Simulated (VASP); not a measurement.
# TaAs (I4_1md) in VASP: electric field gradients with r2SCAN

Aim: the electric field gradients of TaAs with r2SCAN.

All numbers are computed with VASP 6.6.1; they aren't measurements. Logs are shortened: lines on timing, memory, paths and dates and some standing lists are left out, and cuts for length are marked.

## (1) The cell of the first run

The structure is tetragonal, space group I4_1md (No. 109). Conventional cell: a = 3.442 Å, b = 3.442 Å, c = 11.710 Å, α = 90.00°, β = 90.00°, γ = 90.00°. Ta (site symmetry 2mm) has 6 As at 2.61 to 2.62 Å and 8 Ta at 3.40 to 3.44 Å within 3.5 Å. Within 3.5 Å of As (site symmetry 2mm) lie 6 Ta at 2.61 to 2.62 Å and 8 As at 3.40 to 3.44 Å.

## (2) Electric field gradients, r2SCAN

File POSCAR:

```
TaAs
1.0
   -1.7211559313      1.7211559313      5.8547721810
    1.7211559313     -1.7211559313      5.8547721810
    1.7211559313      1.7211559313     -5.8547721810
Ta As
2 2
Direct
    0.5000357751      1.0000357751      0.5000000000
    0.7500357751      0.7500357751      0.0000000000
    0.0825636449      0.5825636449      0.5000000000
    0.3325636449      0.3325636449      0.0000000000
```

File INCAR.step1:

```
SYSTEM = TaAs
PREC     = Accurate       ! precision mode
ENCUT    = 520            ! plane-wave cutoff, eV
ISMEAR   = 0              ! smearing method
SIGMA    = 0.05           ! smearing width, eV
LREAL    = .False.        ! projectors in reciprocal space
LASPH    = .True.         ! aspherical terms in the spheres
NELM     = 60             ! most SCF steps
NBANDS   = 24             ! bands
GGA      = PE             ! functional
ALGO     = Normal         ! electronic algorithm
EDIFF    = 1E-4           ! SCF threshold, eV
LWAVE    = .True.         ! write WAVECAR
LCHARG   = .False.        ! write CHGCAR
```

File INCAR.step2:

```
SYSTEM = TaAs
PREC     = Accurate       ! precision mode
ENCUT    = 520            ! plane-wave cutoff, eV
EDIFF    = 1E-8           ! SCF threshold, eV
ISMEAR   = 0              ! smearing method
SIGMA    = 0.05           ! smearing width, eV
LREAL    = .False.        ! projectors in reciprocal space
LASPH    = .True.         ! aspherical terms in the spheres
NELM     = 60             ! most SCF steps
ALGO     = Normal         ! electronic algorithm
ISIF     = 2              ! what is computed and relaxed
LWAVE    = .False.        ! write WAVECAR
LCHARG   = .False.        ! write CHGCAR
METAGGA  = R2SCAN         ! meta-GGA
LMIXTAU  = .True.       
LEFG     = .True.       
NBANDS   = 24             ! bands
ISTART   = 1
```

File KPOINTS:

```
Automatic mesh
0
Gamma
  16 16 16
  0 0 0
```

Potentials or basis: VASP PAW PBE potentials, release 64 (Ta_pv, As).

The run is started by

```sh
$ cat potpaw_PBE.64/Ta_pv/POTCAR potpaw_PBE.64/As/POTCAR > POTCAR
$ cp INCAR.step1 INCAR
$ mpirun -np 1 vasp_std > vasp.out
$ cp INCAR.step2 INCAR
$ mpirun -np 1 vasp_std > vasp.out
```

OUTCAR:

```text
SYSTEM = TaAs
   PREC = Accurate
   ENCUT = 520
   EDIFF = 1E-8
   ISMEAR = 0
   LREAL = .False.
   LASPH = .True.
   NELM = 60
   ISIF = 2
   METAGGA = R2SCAN
   ISTART = 1

 ion  position               nearest neighbor table
   1  0.500  0.000  0.500-   4 2.61   4 2.61   3 2.62   3 2.62   3 2.62   3 2.62   2 3.40   2 3.40
                             2 3.40   2 3.40
   2  0.750  0.750  0.000-   3 2.61   3 2.61   4 2.62   4 2.62   4 2.62   4 2.62   1 3.40   1 3.40
                             1 3.40   1 3.40
   3  0.083  0.583  0.500-   2 2.61   2 2.61   1 2.62   1 2.62   1 2.62   1 2.62
   4  0.333  0.333  0.000-   1 2.61   1 2.61   2 2.62   2 2.62   2 2.62   2 2.62

  LATTYP: Found a body centered tetragonal cell.
 ALAT       =     3.4423118626
 C/A-ratio  =     3.4016512243

  Lattice vectors:

 A1 = (  -1.7211559313,   1.7211559313,   5.8547721810)
 A2 = (   1.7211559313,  -1.7211559313,   5.8547721810)
 A3 = (   1.7211559313,   1.7211559313,  -5.8547721810)

Analysis of symmetry for initial positions (statically):
=====================================================================
 Subroutine PRICEL returns:
 Original cell was already a primitive cell.

 Routine SETGRP: Setting up the symmetry group for a
 body centered tetragonal supercell.

 Subroutine GETGRP returns: Found  8 space group operations
 (whereof  4 operations were pure point group operations)
 out of a pool of 16 trial point group operations.

The static configuration has the point symmetry C_2v.
 The point group associated with its full space group is C_4v.

Analysis of symmetry for dynamics (positions and initial velocities):
=====================================================================
 Subroutine PRICEL returns:
 Original cell was already a primitive cell.

 Routine SETGRP: Setting up the symmetry group for a
 body centered tetragonal supercell.

 Subroutine GETGRP returns: Found  8 space group operations
 (whereof  4 operations were pure point group operations)
 out of a pool of 16 trial point group operations.

The dynamic configuration has the point symmetry C_2v.
 The point group associated with its full space group is C_4v.

 Subroutine INISYM returns: Found  8 space group operations
 (whereof  4 operations are pure point group operations),
 and found     1 'primitive' translations

----------------------------------------------------------------------------------------

                                     Primitive cell

  volume of cell :      69.3762

  direct lattice vectors                    reciprocal lattice vectors
    -1.721155931  1.721155931  5.854772181     0.000000000  0.290502441  0.085400419
     1.721155931 -1.721155931  5.854772181     0.290502441  0.000000000  0.085400419
     1.721155931  1.721155931 -5.854772181     0.290502441  0.290502441  0.000000000

  length of vectors
     6.340592462  6.340592462  6.340592462     0.302795145  0.302795145  0.410832492

  position of ions in fractional coordinates (direct lattice)
     0.500035775  0.000035775  0.500000000
     0.750035775  0.750035775  0.000000000
     0.082563645  0.582563645  0.500000000
     0.332563645  0.332563645  0.000000000

  ion indices of the primitive-cell ions
   primitive index   ion index
                 1           1
                 2           2
                 3           3
                 4           4

----------------------------------------------------------------------------------------

 KPOINTS: Automatic mesh

Automatic generation of k-mesh.
 Grid dimensions read from file:
 generate k-points for:   16   16   16

 Generating k-lattice:

  Cartesian coordinates                     Fractional coordinates (reciprocal lattice)
[... 46 lines left out ...]
   dimension x,y,z NGXF=    96 NGYF=   96 NGZF=   96
   ions per type =               2   2
   NGX,Y,Z   is equivalent  to a cutoff of  12.59, 12.59, 12.59 a.u.
   NGXF,Y,Z  is equivalent  to a cutoff of  25.17, 25.17, 25.17 a.u.
 SYSTEM =  TaAs
   PREC   = accura    normal or accurate (medium, high low for compatibility)
   ISTART =      1    job   : 0-new  1-cont  2-samecut
   ICHARG =      0    charge: 1-file 2-atom 10-const
   ISPIN  =      1    spin polarized calculation?
   LNONCOLLINEAR =      F non collinear calculations
   LSORBIT =      F    spin-orbit coupling
   LASPH  =      T    aspherical Exc in radial PAW
   ENCUT  =  520.0 eV  38.22 Ry    6.18 a.u.  11.79 11.79 11.79*2*pi/ulx,y,z
   NELM   =     60;   NELMIN=  2; NELMDL=  0     # of ELM steps
   EDIFF  = 0.1E-07   stopping-criterion for ELM
   LREAL  =      F    real-space projection
   EDIFFG = 0.1E-06   stopping-criterion for IOM
   NSW    =      0    number of steps for IOM
   IBRION =     -1    ionic relax: 0-MD 1-quasi-New 2-CG
   NFREE  =      0    steps in history (QN), initial steepest desc. (CG)
   ISIF   =      2    stress and relaxation
   ISYM   =      2    0-nonsym 1-usesym 2-fastsym
   POTIM  = 0.5000    time-step for ionic-motion
   TEBEG  =    0.0;   TEEND  =   0.0 temperature during run
   PSTRESS=    0.0 pullay stress
   NELECT =      32.0000    total number of electrons
   NUPDOWN=      -1.0000    fix difference up-down
   EMIN   =  10.00;   EMAX   =-10.00  energy-range for DOS
   EFERMI =   0.00;   METHOD = LEGACY
   ISMEAR =     0;   SIGMA  =   0.05  broadening in eV -4-tet -1-fermi 0-gaus
   EFERMI_NEDOS =   21; number of points for ismear=-14 and -15
   IALGO  =     38    algorithm
   IMIX   =      4    mixing-type and parameters
     AMIX     =   0.40;   BMIX     =  1.00
     AMIX_MAG =   1.60;   BMIX_MAG =  1.00
  volume/ion in A,a.u.               =      17.34       117.04
  Fermi-wavevector in a.u.,A,eV,Ry     =   1.264896  2.390306 21.768789  1.599961
  Thomas-Fermi vector in A             =   2.398177
   LORBIT       =      0    0 simple, 1 ext, 2 COOP (PROOUT), +10 PAW based schemes
   METAGGA = R2SCAN    functional components
   LHFCALC =     F    Hartree Fock is set to
   AEXX    =    0.0000 exact exchange contribution
   IVDW    =     0    specifies the selected vdW correction
   LEPSILON=     F    determine dielectric tensor
   LRPA    =     F    only Hartree local field effects (RPA)
 non-spin polarized calculation
 Gauss-broadening in eV      SIGMA  =   0.05
  energy-cutoff  :      520.00
  volume of cell :       69.38
 maximum number of plane-waves:      1898
   NGX = 23   NGY = 23   NGZ = 23

 number of electron      32.0000003 magnetization

 Free energy of the ion-electron system (eV)
  ---------------------------------------------------
  ext. energy  EPLUGINS =         0.00000000
  ---------------------------------------------------
  free energy    TOTEN  =      -129.08644475 eV

  energy without entropy =     -129.08600249  energy(sigma->0) =     -129.08622362

 E-fermi :   6.9705     XC(G=0): -12.7464

 val. band max:        6.9704534070   @ k =  -0.2500   0.2500   0.2500
 cond. band min:       6.9782845935   @ k =  -0.3125   0.4375   0.3125
 fundamental gap:      0.0078311866
 Fermi energy:         6.9704997861

 k-point     1 :       0.0000    0.0000    0.0000
  band No.  band energies     occupation
      1     -29.3531      2.00000
      2     -29.2981      2.00000
      3     -29.2981      2.00000
      4     -29.1480      2.00000
      5     -29.1480      2.00000
      6     -29.0957      2.00000
[... 637 lines left out ...]
     23      11.0756      0.00000
     24      11.2349      0.00000

 [... further k-points ...]

------------------------ aborting loop because EDIFF is reached ----------------------------------------

  FORCE on cell =-STRESS in cart. coord.  units (eV):
  Direction    XX          YY          ZZ          XY          YZ          ZX
  --------------------------------------------------------------------------------------
  -------------------------------------------------------------------------------------
  Total        0.2161328      0.2161328      0.2086269      0.0000000      0.0000000      0.0000000
  in kB        4.9913832      4.9913832      4.8180412      0.0000000      0.0000000      0.0000000
  external PRESSURE =       4.9336026 kB  Pullay stress =       0.0000000 kB

 VOLUME and BASIS-vectors are now :
 -----------------------------------------------------------------------------
  energy-cutoff  :      520.00
  volume of cell :       69.38
      direct lattice vectors                 reciprocal lattice vectors
    -1.721155931  1.721155931  5.854772181     0.000000000  0.290502441  0.085400419
     1.721155931 -1.721155931  5.854772181     0.290502441  0.000000000  0.085400419
     1.721155931  1.721155931 -5.854772181     0.290502441  0.290502441  0.000000000

 POSITION                                       TOTAL-FORCE (eV/Angst)
 -----------------------------------------------------------------------------------
      0.00000      1.72116      0.00042         0.000000      0.000000     -0.002886
      0.00000      0.00000      8.78258        -0.000000     -0.000000     -0.002886
      1.72116      0.00000      0.96678        -0.000000      0.000000      0.002886
      0.00000      0.00000      3.89417         0.000000     -0.000000      0.002886
 -----------------------------------------------------------------------------------
    total drift:                               -0.000001     -0.000001      0.000321

  FREE ENERGIE OF THE ION-ELECTRON SYSTEM (eV)
  ---------------------------------------------------
  free  energy   TOTEN  =      -129.0864447530 eV

  energy  without entropy=     -129.0860024906  energy(sigma->0) =     -129.08622362

 Electric field gradients (V/A^2)
---------------------------------------------------------------------
 ion       V_xx      V_yy      V_zz      V_xy      V_xz      V_yz
---------------------------------------------------------------------
   1       7.972   -19.970    11.999     0.000     0.000     0.000
   2     -19.970     7.972    11.999     0.000     0.000     0.000
   3      -6.135   -13.786    19.921     0.000    -0.000    -0.000
   4     -13.786    -6.135    19.921     0.000    -0.000    -0.000
---------------------------------------------------------------------

 Electric field gradients after diagonalization (V/A^2)
 (convention: |V_zz| > |V_xx| > |V_yy|)
----------------------------------------------------------------------
 ion       V_xx      V_yy      V_zz     asymmetry (V_yy - V_xx)/ V_zz
----------------------------------------------------------------------
   1      11.999     7.972   -19.970       0.202
   2      11.999     7.972   -19.970       0.202
   3     -13.786    -6.135    19.921       0.384
   4     -13.786    -6.135    19.921       0.384
----------------------------------------------------------------------

           NMR quadrupolar parameters

 Cq : quadrupolar parameter    Cq=e*Q*V_zz/h
 eta: asymmetry parameters     (V_yy - V_xx)/ V_zz
 Q  : nuclear electric quadrupole moment in mb (millibarn)
----------------------------------------------------------------------
 ion       Cq(MHz)       eta       Q (mb)
----------------------------------------------------------------------
   1      -0.048       0.202       1.000
   2      -0.048       0.202       1.000
   3       0.048       0.384       1.000
   4       0.048       0.384       1.000
----------------------------------------------------------------------
```

It took 2.8 h on 1 thread of AMD EPYC 9755, shared host; peak memory 0.71 GiB.

Results:

| Property | Result |
| --- | --- |
| Free energy | -129.0864 eV |
| Pressure | 0.5 GPa |
| Band gap on the k mesh | zero (bands 16 and 17 overlap by 0.08 eV) |
| Largest electric field gradient by atom | Ta -20.0; As +19.9 V/Å² |

Forces in eV/Å, atoms in the order of the input:
```
Ta   0.000  0.000 -0.003
Ta   0.000  0.000 -0.003
As   0.000  0.000  0.003
As   0.000  0.000  0.003
```

Electric field gradients, principal values (V/Å²):
```tsv
atom	least	middle	greatest (by size)
1 Ta	7.972	11.999	-19.970
2 Ta	7.972	11.999	-19.970
3 As	-6.135	-13.786	19.921
4 As	-6.135	-13.786	19.921
```

Caveat: without QUAD_EFG the Cq values of the log hold for a quadrupole moment of 1 mb, not for the nuclei; the PAW data sets were made with another functional, which shifts forces and pressure a little; spin-orbit coupling is left out, which moves the levels of the heavy elements.
